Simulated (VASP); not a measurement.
I, 1 atom in the cell. The structure is orthorhombic, space group Fmmm (No. 69). The conventional cell has a = 4.384 Å, b = 4.731 Å, c = 7.820 Å, α = 90.00°, β = 90.00°, γ = 90.00°. I (site symmetry mmm) has 4 I at 3.23 Å within 4.2 Å. 

| Quantity | Value |
| --- | --- |
| Program | VASP 6.6.1 |
| Task | single point |
| Functional | RPBE |
| Potentials or basis | VASP PAW PBE potentials, release 64 (I) |
| Cutoff | 520 eV |
| k mesh | 9 × 9 × 9 |
| Occupations | fermi-dirac, width 0.05 eV |
| Spin | no spin polarisation |
| Dipole correction | no |
| Further INCAR settings | ALGO = Normal; EDIFF = 1e-06; NBANDS = 10 |

Potentials or basis: VASP PAW PBE potentials, release 64 (I).

Run with:

```sh
$ cat potpaw_PBE.64/I/POTCAR > POTCAR
$ mpirun -np 1 vasp_std > vasp.out
```

Hardware: 1 thread of Intel(R) Xeon(R) 6975P-C (Granite Rapids) (shared host).

**Question.** Estimate the wall time of this run.

**Answer.** Wall time 16 s on 1 thread of Intel(R) Xeon(R) 6975P-C (Granite Rapids), with other jobs on the host, peak memory 0.2 GiB. Counts: scf iterations 12, k points 125.
